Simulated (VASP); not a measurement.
Here is a VASP 6.6.1 calculation.

The input INCAR:

```
ALGO     = Normal         # electronic algorithm
EDIFF    = 1E-6           # SCF threshold, eV
ENCUT    = 500            # plane-wave cutoff, eV
GGA      = PE             # functional
GGA_COMPAT= False        
ISIF     = 2              # what is computed and relaxed
ISMEAR   = 0              # smearing method
LASPH    = True           # aspherical terms in the spheres
LCHARG   = False          # write CHGCAR
LREAL    = False          # projectors in reciprocal space
LWAVE    = False          # write WAVECAR
NBANDS   = 16             # bands
NELM     = 120            # most SCF steps
PREC     = Accurate       # precision mode
SIGMA    = 0.1            # smearing width, eV
```

File KPOINTS:

```
k-points
0
Gamma
  6 4 6
```

The input POSCAR:

```
Si
1.0
    3.8676348168      0.0000000000      0.0000000000
    0.0000000000      5.4696615975      0.0000000000
    0.0000000000      0.0000000000      3.8676348168
Si
4
Direct
    0.0000000000      0.0000000000      0.0000000000
    0.5000000000      0.2500000000      0.0000000000
    0.5000000000      0.5000000000      0.4999921000
    0.0000000000      0.7500000000      0.4999921000
```

Potentials or basis: VASP PAW PBE potentials, release 64 (Si).

Run with:

```bash
$ cat potpaw_PBE.64/Si/POTCAR > POTCAR
$ mpirun -np 1 vasp_std > vasp.out
```

Task: Estimate the band gap on the k mesh.

Result: 0.65 eV.

Task: What does it give for the pressure?

Result: 0.0 GPa.

A k mesh can miss the band edges.

Run time: the PBE single point behind this (4 atoms in its input) needed 34 s (wall time) on one MPI rank of Intel Xeon (Emerald Rapids). The host was shared with other jobs, which can slow a run.
